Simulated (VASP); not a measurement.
# NdBi2S3 (P-3m1) in VASP: further runs, part 2 of 2

VASP 6.6.1.

## 3. Single point, PBE

File INCAR:

```
SYSTEM = NdBi2S3
ALGO     = Normal         ! electronic algorithm
EDIFF    = 1E-6           ! SCF threshold, eV
ENCUT    = 500            ! plane-wave cutoff, eV
GGA      = PE             ! functional
GGA_COMPAT= .False.      
ISIF     = 2              ! what is computed and relaxed
ISMEAR   = 0              ! smearing method
LASPH    = .True.         ! aspherical terms in the spheres
LCHARG   = .False.        ! write CHGCAR
LMAXMIX  = 6              ! l up to which the mixer works
LREAL    = .False.        ! projectors in reciprocal space
LWAVE    = .False.        ! write WAVECAR
NBANDS   = 38             ! bands
NELM     = 200            ! most SCF steps
PREC     = Accurate       ! precision mode
SIGMA    = 0.1            ! smearing width, eV
```

File KPOINTS:

```
k-points
0
Gamma
  6 6 6
  0 0 0
```

File POSCAR:

```
NdBi2S3
1.0
    4.5024373749      0.0000000000      0.0000000000
   -2.2512186874      3.8992251456      0.0000000000
    0.0000000000      0.0000000000      9.2602994737
Nd Bi S
1 2 3
Direct
    0.0000000000      0.0000000000      0.0000000000
    0.3333333333      0.6666666667      0.3743793931
    0.6666666667      0.3333333333      0.6256206069
    0.3333333333      0.6666666667      0.8525339956
    0.6666666667      0.3333333333      0.1474660044
    0.0000000000      0.0000000000      0.5000000000
```

Potentials or basis: VASP PAW PBE potentials, release 64 (Nd_3, Bi_d, S), 4f in core.

Started as:

```console
> cat potpaw_PBE.64/Nd_3/POTCAR potpaw_PBE.64/Bi_d/POTCAR potpaw_PBE.64/S/POTCAR > POTCAR
> mpirun -np 1 vasp_std > vasp.out
```

OUTCAR:

```text
SYSTEM = NdBi2S3
   EDIFF = 1E-6
   ENCUT = 500
   GGA = PE
   ISIF = 2
   ISMEAR = 0
   LASPH = .True.
   LREAL = .False.
   NELM = 200
   PREC = Accurate

 ion  position               nearest neighbor table
   1  0.000  0.000  0.000-   4 2.94   5 2.94   4 2.94   5 2.94   5 2.94   4 2.94
   2  0.333  0.667  0.374-   6 2.85   6 2.85   6 2.85   5 3.34   5 3.34   5 3.34   3 3.49   3 3.49
                             3 3.49
   3  0.667  0.333  0.626-   6 2.85   6 2.85   6 2.85   4 3.34   4 3.34   4 3.34   2 3.49   2 3.49
                             2 3.49
   4  0.333  0.667  0.853-   1 2.94   1 2.94   1 2.94   3 3.34   3 3.34   3 3.34
   5  0.667  0.333  0.147-   1 2.94   1 2.94   1 2.94   2 3.34   2 3.34   2 3.34
   6  0.000  0.000  0.500-   2 2.85   3 2.85   2 2.85   3 2.85   3 2.85   2 2.85

  LATTYP: Found a hexagonal cell.
 ALAT       =     4.5024373749
 C/A-ratio  =     2.0567303224

  Lattice vectors:

 A1 = (   4.5024373749,   0.0000000000,   0.0000000000)
 A2 = (  -2.2512186874,   3.8992251456,   0.0000000000)
 A3 = (   0.0000000000,   0.0000000000,   9.2602994737)

Analysis of symmetry for initial positions (statically):
=====================================================================
 Subroutine PRICEL returns:
 Original cell was already a primitive cell.

 Routine SETGRP: Setting up the symmetry group for a
 hexagonal supercell.

 Subroutine GETGRP returns: Found 12 space group operations
 (whereof 12 operations were pure point group operations)
 out of a pool of 24 trial point group operations.

The static configuration has the point symmetry D_3d.

Analysis of symmetry for dynamics (positions and initial velocities):
=====================================================================
 Subroutine PRICEL returns:
 Original cell was already a primitive cell.

 Routine SETGRP: Setting up the symmetry group for a
 hexagonal supercell.

 Subroutine GETGRP returns: Found 12 space group operations
 (whereof 12 operations were pure point group operations)
 out of a pool of 24 trial point group operations.

The dynamic configuration has the point symmetry D_3d.

 Subroutine INISYM returns: Found 12 space group operations
 (whereof 12 operations are pure point group operations),
 and found     1 'primitive' translations

----------------------------------------------------------------------------------------

                                     Primitive cell

  volume of cell :     162.5740

  direct lattice vectors                    reciprocal lattice vectors
     4.502437375  0.000000000  0.000000000     0.222101923  0.128230605  0.000000000
    -2.251218687  3.899225146  0.000000000     0.000000000  0.256461210  0.000000000
     0.000000000  0.000000000  9.260299474     0.000000000  0.000000000  0.107987868

  length of vectors
     4.502437375  4.502437375  9.260299474     0.256461210  0.256461210  0.107987868

  position of ions in fractional coordinates (direct lattice)
     0.000000000  0.000000000  0.000000000
     0.333333333  0.666666667  0.374379393
     0.666666667  0.333333333  0.625620607
     0.333333333  0.666666667  0.852533996
     0.666666667  0.333333333  0.147466004
     0.000000000  0.000000000  0.500000000

[... 37 lines left out ...]
  0.000000  0.000000  0.000000      1.000000
  0.166667  0.000000  0.000000      6.000000
  0.333333 -0.000000  0.000000      6.000000
  0.500000 -0.000000  0.000000      3.000000
  0.166667  0.166667  0.000000      6.000000
  0.333333  0.166667  0.000000     12.000000
[... 16 lines left out ...]
  0.500000 -0.000000  0.333333      6.000000
  0.166667  0.166667  0.333333     12.000000
 [... further k-points ...]
   k-points           NKPTS =     34   k-points in BZ     NKDIM =     34   number of bands    NBANDS=     38
   number of dos      NEDOS =    301   number of ions     NIONS =      6
   total plane-waves  NPLWV =  90720
   dimension x,y,z NGX =    36 NGY =   36 NGZ =   70
   dimension x,y,z NGXF=    72 NGYF=   72 NGZF=  140
   ions per type =               1   2   3
   NGX,Y,Z   is equivalent  to a cutoff of  13.29, 13.29, 12.57 a.u.
   NGXF,Y,Z  is equivalent  to a cutoff of  26.58, 26.58, 25.13 a.u.
 SYSTEM =  NdBi2S3
   PREC   = accura    normal or accurate (medium, high low for compatibility)
   ISTART =      0    job   : 0-new  1-cont  2-samecut
   ICHARG =      2    charge: 1-file 2-atom 10-const
   ISPIN  =      1    spin polarized calculation?
   LNONCOLLINEAR =      F non collinear calculations
   LSORBIT =      F    spin-orbit coupling
   LASPH  =      T    aspherical Exc in radial PAW
   ENCUT  =  500.0 eV  36.75 Ry    6.06 a.u.   8.21  8.21 16.88*2*pi/ulx,y,z
   NELM   =    200;   NELMIN=  2; NELMDL= -5     # of ELM steps
   EDIFF  = 0.1E-05   stopping-criterion for ELM
   LREAL  =      F    real-space projection
   EDIFFG = 0.1E-04   stopping-criterion for IOM
   NSW    =      0    number of steps for IOM
   IBRION =     -1    ionic relax: 0-MD 1-quasi-New 2-CG
   NFREE  =      0    steps in history (QN), initial steepest desc. (CG)
   ISIF   =      2    stress and relaxation
   ISYM   =      2    0-nonsym 1-usesym 2-fastsym
   POTIM  = 0.5000    time-step for ionic-motion
   TEBEG  =    0.0;   TEEND  =   0.0 temperature during run
   PSTRESS=    0.0 pullay stress
   NELECT =      59.0000    total number of electrons
   NUPDOWN=      -1.0000    fix difference up-down
   EMIN   =  10.00;   EMAX   =-10.00  energy-range for DOS
   EFERMI =   0.00;   METHOD = LEGACY
   ISMEAR =     0;   SIGMA  =   0.10  broadening in eV -4-tet -1-fermi 0-gaus
   EFERMI_NEDOS =   21; number of points for ismear=-14 and -15
   IALGO  =     38    algorithm
   IMIX   =      4    mixing-type and parameters
     AMIX     =   0.40;   BMIX     =  1.00
     AMIX_MAG =   1.60;   BMIX_MAG =  1.00
  volume/ion in A,a.u.               =      27.10       182.85
  Fermi-wavevector in a.u.,A,eV,Ry     =   1.167728  2.206687 18.552762  1.363590
  Thomas-Fermi vector in A             =   2.304225
   LORBIT       =      0    0 simple, 1 ext, 2 COOP (PROOUT), +10 PAW based schemes
   GGA     = PE    functional components
   LHFCALC =     F    Hartree Fock is set to
   AEXX    =    0.0000 exact exchange contribution
   IVDW    =     0    specifies the selected vdW correction
   LEPSILON=     F    determine dielectric tensor
   LRPA    =     F    only Hartree local field effects (RPA)
 non-spin polarized calculation
 Gauss-broadening in eV      SIGMA  =   0.10
  energy-cutoff  :      500.00
  volume of cell :      162.57
 maximum number of plane-waves:      4164
 NGX is ok and might be reduce to    36

 number of electron      59.0000002 magnetization

 Free energy of the ion-electron system (eV)
  ---------------------------------------------------
  ext. energy  EPLUGINS =         0.00000000
  ---------------------------------------------------
  free energy    TOTEN  =       -28.95851014 eV

  energy without entropy =      -28.94208958  energy(sigma->0) =      -28.95029986

 E-fermi :   6.0551     XC(G=0):  -9.6479

 val. band max:        6.0312785397   @ k =   0.1667   0.1667   0.1667
 cond. band min:       6.0604306698   @ k =   0.0000   0.3333   0.3333
 fundamental gap:      0.0291521301
 Fermi energy:         6.0550683955

 k-point     1 :       0.0000    0.0000    0.0000
  band No.  band energies     occupation
      1     -33.0903      2.00000
      2     -17.5721      2.00000
      3     -17.5721      2.00000
      4     -17.5654      2.00000
      5     -17.5654      2.00000
      6     -17.5112      2.00000
[... 973 lines left out ...]
     37       8.6556      0.00000
     38      10.1243      0.00000

 [... further k-points ...]

------------------------ aborting loop because EDIFF is reached ----------------------------------------

  FORCE on cell =-STRESS in cart. coord.  units (eV):
  Direction    XX          YY          ZZ          XY          YZ          ZX
  --------------------------------------------------------------------------------------
  -------------------------------------------------------------------------------------
  Total       -0.0534620     -0.0534620     -0.0811383     -0.0000000     -0.0000000      0.0000000
  in kB       -0.5268715     -0.5268715     -0.7996233     -0.0000000     -0.0000000      0.0000000
  external PRESSURE =      -0.6177888 kB  Pullay stress =       0.0000000 kB

 VOLUME and BASIS-vectors are now :
 -----------------------------------------------------------------------------
  energy-cutoff  :      500.00
  volume of cell :      162.57
      direct lattice vectors                 reciprocal lattice vectors
     4.502437375  0.000000000  0.000000000     0.222101923  0.128230605  0.000000000
    -2.251218687  3.899225146  0.000000000     0.000000000  0.256461210  0.000000000
     0.000000000  0.000000000  9.260299474     0.000000000  0.000000000  0.107987868

 POSITION                                       TOTAL-FORCE (eV/Angst)
 -----------------------------------------------------------------------------------
      0.00000      0.00000      0.00000         0.000000      0.000000      0.000000
     -0.00000      2.59948      3.46687         0.000000     -0.000000     -0.004318
      2.25122      1.29974      5.79343        -0.000000      0.000000      0.004318
     -0.00000      2.59948      7.89472         0.000000     -0.000000      0.007053
      2.25122      1.29974      1.36558         0.000000      0.000000     -0.007053
      0.00000      0.00000      4.63015         0.000000      0.000000      0.000000
 -----------------------------------------------------------------------------------
    total drift:                                0.000000      0.000000     -0.000000

  FREE ENERGIE OF THE ION-ELECTRON SYSTEM (eV)
  ---------------------------------------------------
  free  energy   TOTEN  =       -28.9585101447 eV

  energy  without entropy=      -28.9420895762  energy(sigma->0) =      -28.95029986
```

Wall time 4.7 min (1 thread of Intel Xeon 6975P-C (Granite Rapids), shared host); peak memory 0.38 GiB.

Results:

```yaml
Free_energy: -28.9585 eV
Pressure: -0.1 GPa
Largest_force: 0.007 eV/Å
Band_gap_on_the_k_mesh: zero (an odd number of electrons rules out a gap without spin polarisation)
```

Forces in eV/Å, atoms in the order of the input:
```
Nd   0.000  0.000  0.000
Bi   0.000  0.000 -0.004
Bi   0.000  0.000  0.004
S    0.000  0.000  0.007
S    0.000  0.000 -0.007
S    0.000  0.000  0.000
```

Caveat: spin-orbit coupling is left out, which moves the levels of the heavy elements; the 4f electrons are frozen in the core, so they carry no moment and show no levels; an odd number of electrons without spin polarisation forces a metal; a magnetic or distorted state may lie lower; the run has no spin polarisation. Spin polarisation is off, so any magnetic state and its effect on volume and gap are missing.

The gap in the log of VASP goes by the Fermi energy; the results here count the filled bands.